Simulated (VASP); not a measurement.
# PbO2: single point with PBEsol

The system is PbO2.

```
CELL_PARAMETERS angstrom
-2.11970 2.11970 5.38939
2.11970 -2.11970 5.38939
2.11970 2.11970 -5.38939
ATOMIC_POSITIONS crystal
Pb 0.75000 0.25000 0.50000
Pb 0.00000 0.00000 0.00000
O 0.54853 0.04853 0.50000
O 0.79853 0.79853 0.00000
O 0.20147 0.20147 0.00000
O 0.95147 0.45147 0.50000
```

```
Program                : VASP 6.6.1
Task                   : single point
Functional             : PBEsol
Potentials or basis    : VASP PAW PBE potentials, release 64 (Pb_d, O)
Cutoff                 : 520 eV
k mesh                 : 8 × 8 × 8
Occupations            : fermi-dirac, width 0.02 eV
Spin                   : no spin polarisation
Dipole correction      : no
Further INCAR settings : ALGO = Normal; EDIFF = 1e-06; NBANDS = 35
```

```yaml
Pressure: 0.2 GPa
Largest_force: 0.017 eV/Å
Band_gap_on_the_k_mesh: zero (bands 26 and 27 overlap by 0.11 eV)
```

Forces in eV/Å, atoms in the order of the input:
```
Pb   0.000  0.000  0.000
Pb   0.000  0.000  0.000
O    0.000  0.000 -0.017
O    0.000  0.000 -0.017
O    0.000  0.000  0.017
O    0.000  0.000  0.017
```

Stress tensor (GPa, compression positive):
```
0.12 0.00 0.00
0.00 0.12 0.00
0.00 0.00 0.34
```

Levels at points of the mesh, in eV from the Fermi level:
| k point | band 22 | band 23 | band 24 | band 25 | band 26 | band 27 | band 28 | band 29 | band 30 | band 31 |
| --- | --- | --- | --- | --- | --- | --- | --- | --- | --- | --- |
| (0.00, 0.00, 0.00) | -1.12 | -0.61 | -0.61 | -0.38 | -0.38 | -0.17 | 3.30 | 8.29 | 8.85 | 9.24 |
| (0.50, 0.00, 0.00) | -0.85 | -0.57 | -0.55 | -0.43 | -0.22 | 2.71 | 3.82 | 7.02 | 7.61 | 9.29 |
| (0.50, 0.50, 0.00) | -0.69 | -0.54 | -0.54 | -0.10 | -0.10 | 4.63 | 4.63 | 6.87 | 6.87 | 7.62 |
| (0.50, 0.50, 0.50) | -2.37 | -0.79 | -0.79 | -0.31 | -0.31 | 2.13 | 2.13 | 7.08 | 7.08 | 10.85 |

It took 6.6 min on 1 thread of Oxide Virtual Turin-like Processor (shared host), peak memory 0.37 GiB.

Caveat: semilocal functionals underestimate gaps, and a narrow one can read as zero; the PAW data sets were made with another functional, which shifts forces and pressure a little; spin-orbit coupling is left out, which moves the levels of the heavy elements.
